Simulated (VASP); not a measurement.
# TiB2 (AlB2 type) (P6/mmm) in VASP: a series of runs, part 3 of 3

VASP 6.6.1. The steps go on from the part before.

**5. Single point, r2SCAN**

This run uses another cell than the first one, of 6.81 Å³/atom.

POSCAR reads:

```
TiB2
1.0
    2.8329483687      0.0000000000      0.0000000000
   -1.4164741843      2.4534052549      0.0000000000
    0.0000000000      0.0000000000      2.9392322152
Ti B
1 2
Direct
    0.0000000000      0.0000000000      0.0000000000
    0.3333333333      0.6666666667      0.5000000000
    0.6666666667      0.3333333333      0.5000000000
```

INCAR.step1 reads:

```
SYSTEM = TiB2
PREC = Accurate ; ENCUT = 520
ISMEAR = -1 ; SIGMA = 0.08
LREAL = .FALSE. ; LASPH = .TRUE.
NELM = 60 ; NBANDS = 16
GGA = PE ; ALGO = Normal
EDIFF = 1E-4 ; LWAVE = .TRUE.
LCHARG = .FALSE.
```

INCAR.step2 reads:

```
SYSTEM = TiB2
PREC = Accurate ; ENCUT = 520
EDIFF = 1E-6 ; ISMEAR = -1
SIGMA = 0.08 ; LREAL = .FALSE.
LASPH = .TRUE. ; NELM = 60
ALGO = Normal ; ISIF = 2
LWAVE = .FALSE. ; LCHARG = .TRUE.
METAGGA = R2SCAN ; LMIXTAU = .TRUE.
LELF = .TRUE. ; LVHAR = .TRUE.
NBANDS = 16 ; ISTART = 1
```

KPOINTS reads:

```
Automatic mesh
0
G
  12 12 10
  0 0 0
```

Potentials or basis: VASP PAW PBE potentials, release 64 (Ti_sv, B).

The run is started by

```bash
> cat potpaw_PBE.64/Ti_sv/POTCAR potpaw_PBE.64/B/POTCAR > POTCAR
> cp INCAR.step1 INCAR
> mpirun -np 1 vasp_std > vasp.out
> cp INCAR.step2 INCAR
> mpirun -np 1 vasp_std > vasp.out
```

OUTCAR:

```text
SYSTEM = TiB2
   PREC = Accurate
   ENCUT = 520
   EDIFF = 1E-6
   ISMEAR = -1
   LREAL = .FALSE.
   LASPH = .TRUE.
   NELM = 60
   ISIF = 2
   METAGGA = R2SCAN
   ISTART = 1

 ion  position               nearest neighbor table
   1  0.000  0.000  0.000-   2 2.20   3 2.20   2 2.20   3 2.20   2 2.20   2 2.20   3 2.20   3 2.20
                             3 2.20   3 2.20   2 2.20   2 2.20
   2  0.333  0.667  0.500-   3 1.64   3 1.64   3 1.64   1 2.20   1 2.20   1 2.20   1 2.20   1 2.20
                             1 2.20
   3  0.667  0.333  0.500-   2 1.64   2 1.64   2 1.64   1 2.20   1 2.20   1 2.20   1 2.20   1 2.20
                             1 2.20

  LATTYP: Found a hexagonal cell.
 ALAT       =     2.8329483687
 C/A-ratio  =     1.0375170433

  Lattice vectors:

 A1 = (   2.8329483687,   0.0000000000,   0.0000000000)
 A2 = (  -1.4164741843,   2.4534052549,   0.0000000000)
 A3 = (   0.0000000000,   0.0000000000,   2.9392322152)

Analysis of symmetry for initial positions (statically):
=====================================================================
 Subroutine PRICEL returns:
 Original cell was already a primitive cell.

 Routine SETGRP: Setting up the symmetry group for a
 hexagonal supercell.

 Subroutine GETGRP returns: Found 24 space group operations
 (whereof 24 operations were pure point group operations)
 out of a pool of 24 trial point group operations.

The static configuration has the point symmetry D_6h.

Analysis of symmetry for dynamics (positions and initial velocities):
=====================================================================
 Subroutine PRICEL returns:
 Original cell was already a primitive cell.

 Routine SETGRP: Setting up the symmetry group for a
 hexagonal supercell.

 Subroutine GETGRP returns: Found 24 space group operations
 (whereof 24 operations were pure point group operations)
 out of a pool of 24 trial point group operations.

The dynamic configuration has the point symmetry D_6h.

 Subroutine INISYM returns: Found 24 space group operations
 (whereof 24 operations are pure point group operations),
 and found     1 'primitive' translations

----------------------------------------------------------------------------------------

                                     Primitive cell

  volume of cell :      20.4288

  direct lattice vectors                    reciprocal lattice vectors
     2.832948369  0.000000000  0.000000000     0.352989137  0.203798373  0.000000000
    -1.416474184  2.453405255  0.000000000     0.000000000  0.407596747  0.000000000
     0.000000000  0.000000000  2.939232215     0.000000000  0.000000000  0.340224905

  length of vectors
     2.832948369  2.832948369  2.939232215     0.407596747  0.407596747  0.340224905

  position of ions in fractional coordinates (direct lattice)
     0.000000000  0.000000000  0.000000000
     0.333333333  0.666666667  0.500000000
     0.666666667  0.333333333  0.500000000

  ion indices of the primitive-cell ions
   primitive index   ion index
                 1           1
                 2           2
                 3           3

[... 23 lines left out ...]

 Found    114 irreducible k-points:

 Following reciprocal coordinates:
            Coordinates               Weight
  0.000000  0.000000  0.000000      1.000000
  0.083333 -0.000000  0.000000      6.000000
  0.166667 -0.000000  0.000000      6.000000
  0.250000 -0.000000  0.000000      6.000000
  0.333333 -0.000000  0.000000      6.000000
  0.416667 -0.000000  0.000000      6.000000
[... 16 lines left out ...]
  0.250000 -0.000000  0.100000     12.000000
  0.333333 -0.000000  0.100000     12.000000
 [... further k-points ...]
   k-points           NKPTS =    114   k-points in BZ     NKDIM =    114   number of bands    NBANDS=     16
   number of dos      NEDOS =    301   number of ions     NIONS =      3
   total plane-waves  NPLWV =  13824
   dimension x,y,z NGX =    24 NGY =   24 NGZ =   24
   dimension x,y,z NGXF=    48 NGYF=   48 NGZF=   48
   ions per type =               1   2
   NGX,Y,Z   is equivalent  to a cutoff of  14.08, 14.08, 13.57 a.u.
   NGXF,Y,Z  is equivalent  to a cutoff of  28.17, 28.17, 27.15 a.u.
 SYSTEM =  TiB2
   PREC   = accura    normal or accurate (medium, high low for compatibility)
   ISTART =      1    job   : 0-new  1-cont  2-samecut
   ICHARG =      0    charge: 1-file 2-atom 10-const
   ISPIN  =      1    spin polarized calculation?
   LNONCOLLINEAR =      F non collinear calculations
   LSORBIT =      F    spin-orbit coupling
   LASPH  =      T    aspherical Exc in radial PAW
   ENCUT  =  520.0 eV  38.22 Ry    6.18 a.u.   5.27  5.27  5.47*2*pi/ulx,y,z
   NELM   =     60;   NELMIN=  2; NELMDL=  0     # of ELM steps
   EDIFF  = 0.1E-05   stopping-criterion for ELM
   LREAL  =      F    real-space projection
   EDIFFG = 0.1E-04   stopping-criterion for IOM
   NSW    =      0    number of steps for IOM
   IBRION =     -1    ionic relax: 0-MD 1-quasi-New 2-CG
   NFREE  =      0    steps in history (QN), initial steepest desc. (CG)
   ISIF   =      2    stress and relaxation
   ISYM   =      2    0-nonsym 1-usesym 2-fastsym
   POTIM  = 0.5000    time-step for ionic-motion
   TEBEG  =    0.0;   TEEND  =   0.0 temperature during run
   PSTRESS=    0.0 pullay stress
   NELECT =      18.0000    total number of electrons
   NUPDOWN=      -1.0000    fix difference up-down
   EMIN   =  10.00;   EMAX   =-10.00  energy-range for DOS
   EFERMI =   0.00;   METHOD = LEGACY
   ISMEAR =    -1;   SIGMA  =   0.08  broadening in eV -4-tet -1-fermi 0-gaus
   EFERMI_NEDOS =   21; number of points for ismear=-14 and -15
   IALGO  =     38    algorithm
   IMIX   =      4    mixing-type and parameters
     AMIX     =   0.40;   BMIX     =  1.00
     AMIX_MAG =   1.60;   BMIX_MAG =  1.00
  volume/ion in A,a.u.               =       6.81        45.95
  Fermi-wavevector in a.u.,A,eV,Ry     =   1.569465  2.965859 33.514160  2.463221
  Thomas-Fermi vector in A             =   2.671344
   LORBIT       =      0    0 simple, 1 ext, 2 COOP (PROOUT), +10 PAW based schemes
   METAGGA = R2SCAN    functional components
   LHFCALC =     F    Hartree Fock is set to
   AEXX    =    0.0000 exact exchange contribution
   IVDW    =     0    specifies the selected vdW correction
   LEPSILON=     F    determine dielectric tensor
   LRPA    =     F    only Hartree local field effects (RPA)
 non-spin polarized calculation
  energy-cutoff  :      520.00
  volume of cell :       20.43
 maximum number of plane-waves:       561
 NGX is ok and might be reduce to    24
   NGX = 11   NGY = 11   NGZ = 11

 number of electron      18.0000002 magnetization

 Free energy of the ion-electron system (eV)
  ---------------------------------------------------
  ext. energy  EPLUGINS =         0.00000000
  ---------------------------------------------------
  free energy    TOTEN  =       -29.75860240 eV

  energy without entropy =      -29.75279348  energy(sigma->0) =      -29.75569794

 E-fermi :  12.8164     XC(G=0): -15.0495

 val. band max:       12.7705138081   @ k =   0.0833  -0.0000   0.3000
 cond. band min:      12.8792986733   @ k =   0.1667   0.1667   0.2000
 fundamental gap:      0.1087848652
 Fermi energy:        12.8164418024

 k-point     1 :       0.0000    0.0000    0.0000
  band No.  band energies     occupation
      1     -45.9310      2.00000
      2     -21.2684      2.00000
      3     -20.7933      2.00000
      4     -20.7933      2.00000
      5      -2.8596      2.00000
      6       9.2615      2.00000
[... 433 lines left out ...]
      3     -21.1962      2.00000
      4     -20.9374      2.00000
      5      -0.3255      2.00000
      6       4.9280      2.00000
[... 8 lines left out ...]
     15      23.3719      0.00000
     16      25.3144      0.00000

 [... further k-points ...]

------------------------ aborting loop because EDIFF is reached ----------------------------------------

  FORCE on cell =-STRESS in cart. coord.  units (eV):
  Direction    XX          YY          ZZ          XY          YZ          ZX
  --------------------------------------------------------------------------------------
  -------------------------------------------------------------------------------------
  Total       11.4389641     11.4389641     11.4556164      0.0000000     -0.0000000      0.0000000
  in kB      897.1301017    897.1301017    898.4361031      0.0000000     -0.0000000      0.0000000
  external PRESSURE =     897.5654355 kB  Pullay stress =       0.0000000 kB

 VOLUME and BASIS-vectors are now :
 -----------------------------------------------------------------------------
  energy-cutoff  :      520.00
  volume of cell :       20.43
      direct lattice vectors                 reciprocal lattice vectors
     2.832948369  0.000000000  0.000000000     0.352989137  0.203798373  0.000000000
    -1.416474184  2.453405255  0.000000000     0.000000000  0.407596747  0.000000000
     0.000000000  0.000000000  2.939232215     0.000000000  0.000000000  0.340224905

 POSITION                                       TOTAL-FORCE (eV/Angst)
 -----------------------------------------------------------------------------------
      0.00000      0.00000      0.00000        -0.000000      0.000000      0.000000
     -0.00000      1.63560      1.46962        -0.000000     -0.000000     -0.000000
      1.41647      0.81780      1.46962         0.000000      0.000000      0.000000
 -----------------------------------------------------------------------------------
    total drift:                               -0.000000      0.000000      0.000000

  FREE ENERGIE OF THE ION-ELECTRON SYSTEM (eV)
  ---------------------------------------------------
  free  energy   TOTEN  =       -29.7586024016 eV

  energy  without entropy=      -29.7527934801  energy(sigma->0) =      -29.75569794
```

Run time: 3.2 min. Hardware: 1 thread of Intel Xeon 8259CL, shared host; peak memory 0.17 GiB.

What came out:

- Free energy: -29.7586 eV
- Pressure: 89.8 GPa
- Band gap on the k mesh: zero (bands 9 and 10 overlap by 0.77 eV)

Stress tensor (GPa, compression positive):
```
89.71  0.00  0.00
 0.00 89.71  0.00
 0.00  0.00 89.84
```

Levels at points of the mesh, in eV from the Fermi level:
```tsv
k point	band 5	band 6	band 7	band 8	band 9	band 10	band 11	band 12	band 13	band 14
(0.00, 0.00, 0.00)	-15.68	-3.55	-3.55	-2.78	-2.22	2.77	2.77	5.34	5.34	6.84
(0.50, 0.00, 0.00)	-11.19	-10.31	-4.01	-3.93	-3.10	1.97	3.82	4.38	4.59	9.41
(0.00, 0.00, 0.50)	-12.74	-9.06	-0.75	-0.75	-0.51	-0.51	0.59	0.59	2.89	7.46
(0.50, 0.00, 0.50)	-11.65	-8.46	-6.04	-5.00	-3.44	3.89	4.14	6.60	6.80	7.02
```

Caveat: the cell stands under pressure; the PAW data sets were made with another functional, which shifts forces and pressure a little.

**6. Single point, r2SCAN (6.81 Å³/atom)**

This run uses another cell than the first one, of 6.81 Å³/atom.

Edit POSCAR of step 5 so:

```diff
@@ -3,3 +3,3 @@
     2.8329483687      0.0000000000      0.0000000000
-   -1.4164741843      2.4534052549      0.0000000000
+   -1.4164741843      2.4534052550      0.0000000000
     0.0000000000      0.0000000000      2.9392322152
```

INCAR.step1 reads:

```
SYSTEM = TiB2
PREC     = Accurate       ! precision mode
ENCUT    = 520            ! plane-wave cutoff, eV
ISMEAR   = -1             ! smearing method
SIGMA    = 0.08           ! smearing width, eV
LREAL    = .FALSE.        ! projectors in reciprocal space
LASPH    = .TRUE.         ! aspherical terms in the spheres
NELM     = 100            ! most SCF steps
NBANDS   = 16             ! bands
GGA      = PE             ! functional
ALGO     = Normal         ! electronic algorithm
EDIFF    = 1E-4           ! SCF threshold, eV
LWAVE    = .TRUE.         ! write WAVECAR
LCHARG   = .FALSE.        ! write CHGCAR
```

INCAR.step2 reads:

```
SYSTEM = TiB2
PREC     = Accurate       ! precision mode
ENCUT    = 520            ! plane-wave cutoff, eV
EDIFF    = 1E-6           ! SCF threshold, eV
ISMEAR   = -1             ! smearing method
SIGMA    = 0.08           ! smearing width, eV
LREAL    = .FALSE.        ! projectors in reciprocal space
LASPH    = .TRUE.         ! aspherical terms in the spheres
NELM     = 100            ! most SCF steps
ALGO     = Normal         ! electronic algorithm
ISIF     = 2              ! what is computed and relaxed
LWAVE    = .FALSE.        ! write WAVECAR
LCHARG   = .TRUE.         ! write CHGCAR
METAGGA  = R2SCAN         ! meta-GGA
LMIXTAU  = .TRUE.       
LELF     = .TRUE.         ! ELF
LVHAR    = .TRUE.       
NBANDS   = 16             ! bands
ISTART   = 1
```

KPOINTS reads:

```
regular mesh
0
G
  12 12 10
  0 0 0
```

Potentials or basis: VASP PAW PBE potentials, release 64 (Ti_sv, B).

The run is started by

```bash
> cat potpaw_PBE.64/Ti_sv/POTCAR potpaw_PBE.64/B/POTCAR > POTCAR
> cp INCAR.step1 INCAR
> mpirun -np 1 vasp_std > vasp.out
> cp INCAR.step2 INCAR
> mpirun -np 1 vasp_std > vasp.out
```

It took 2.4 min on 1 thread of Intel Xeon 8259CL, shared host; peak memory 0.17 GiB.

It converged, with:

- Free energy: -29.7586 eV
- Pressure: 89.8 GPa
- Band gap on the k mesh: zero (bands 9 and 10 overlap by 0.77 eV)

Stress tensor (GPa, compression positive):
```
89.71  0.00  0.00
 0.00 89.71  0.00
 0.00  0.00 89.84
```

Levels at points of the mesh, in eV from the Fermi level:
| k point | band 6 | band 7 | band 8 | band 9 | band 10 | band 11 | band 12 | band 13 |
| --- | --- | --- | --- | --- | --- | --- | --- | --- |
| (0.00, 0.00, 0.00) | -3.55 | -3.55 | -2.78 | -2.22 | 2.77 | 2.77 | 5.34 | 5.34 |
| (0.50, 0.00, 0.00) | -10.31 | -4.01 | -3.93 | -3.10 | 1.97 | 3.82 | 4.38 | 4.59 |
| (0.00, 0.00, 0.50) | -9.06 | -0.75 | -0.75 | -0.51 | -0.51 | 0.59 | 0.59 | 2.89 |
| (0.50, 0.00, 0.50) | -8.46 | -6.04 | -5.00 | -3.44 | 3.89 | 4.14 | 6.60 | 6.80 |

Caveat: the cell stands under pressure; the PAW data sets were made with another functional, which shifts forces and pressure a little.

**7. Summary**

```csv
cell,gap on the mesh (eV),pressure (GPa)
"a = 2.622, b = 2.622, c = 2.659 Å, angles 90.0, 90.0, 120.0°, 3 atoms",none,309.4
"a = 2.745, b = 2.745, c = 2.818 Å, angles 90.0, 90.0, 120.0°, 3 atoms",none,160.7
"a = 2.833, b = 2.833, c = 2.939 Å, angles 90.0, 90.0, 120.0°, 3 atoms",none,89.8
```

Alike in all rows: task single point; level r2SCAN; potentials or basis VASP PAW PBE potentials, release 64 (Ti_sv, B); no spin polarisation; k mesh 12 × 12 × 10; cutoff (eV) 520; smearing fermi-dirac 0.08 eV.

Caveats: the cell stands under pressure; the PAW data sets were made with another functional, which shifts forces and pressure a little.

Absolute energies hang on the potentials; compare differences alone.

The gap in the log of VASP goes by the Fermi energy; the results here count the filled bands.